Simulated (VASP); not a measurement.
Write the native input for VASP 6.6.1 that does the following.

```
Task                   : relaxation of cell and atoms
Functional             : PBE
Potentials or basis    : VASP PAW PBE potentials, release 64 (Tl_d, O, Sb)
Cutoff                 : 600 eV
k mesh                 : 8 × 8 × 8
Occupations            : fermi-dirac, width 0.02 eV
Spin                   : no spin polarisation
Dipole correction      : no
Further INCAR settings : ALGO = Normal; EDIFF = 1e-07; IBRION = 2; EDIFFG = -0.005; NSW = 80; ISIF = 3
```

The structure of TlSbO2 lies in POSCAR:

```
TlSbO2
1.0
   -2.0710385000      2.0710385000      4.1420770000
    2.0710385000     -2.0710385000      4.1420770000
    2.0710385000      2.0710385000     -4.1420770000
Tl O Sb
2 4 2
Direct
    0.7500000000      0.2500000000      0.5000000000
    0.0000000000      0.0000000000      0.0000000000
    0.5000000000      0.0000000000      0.5000000000
    0.7500000000      0.7500000000      0.0000000000
    0.0000000000      0.5000000000      0.5000000000
    0.2500000000      0.2500000000      0.0000000000
    0.2500000000      0.7500000000      0.5000000000
    0.5000000000      0.5000000000      0.0000000000
```

One way to write it, as run:

INCAR

```
SYSTEM = TlSbO2
PREC = Accurate
ENCUT = 600
EDIFF = 1E-7
ISMEAR = -1
SIGMA = 0.02
LREAL = .False.
LASPH = .True.
NELM = 120
ALGO = Normal
ISIF = 3
LWAVE = .False.
LCHARG = .False.
GGA = PE
IBRION = 2
NSW = 80
EDIFFG = -0.005
GGA_COMPAT = .False.
NELMIN = 4
```

KPOINTS

```
regular mesh
0
Gamma
  8 8 8
  0 0 0
```

Potentials or basis: VASP PAW PBE potentials, release 64 (Tl_d, O, Sb).

Run with:

```bash
$ cat potpaw_PBE.64/Tl_d/POTCAR potpaw_PBE.64/O/POTCAR potpaw_PBE.64/Sb/POTCAR > POTCAR
$ mpirun -np 1 vasp_std > vasp.out
```

It gave:

| Property | Result |
| --- | --- |
| Relaxed volume | 16.88 Å³/atom |
| Relaxed cell | a = 6.374 Å, b = 6.374 Å, c = 6.374 Å, α = 133.23°, β = 133.23°, γ = 68.29° |
| Space group after relaxing (to 0.1 Å) | I4_1/amd (No. 141) |
| Pressure after relaxing | 0.0 GPa |
| Band gap on the k mesh | 0.04 eV |

Caveat: the volume moved by over 15 % at a fixed basis, so the end points are rough; spin-orbit coupling is left out, which moves the levels of the heavy elements.

Wall time 64 min on 1 thread of Intel(R) Xeon(R) Platinum 8259CL CPU @ 2.50GHz (Skylake/Cascade Lake), with other jobs on the host, peak memory 0.39 GiB.
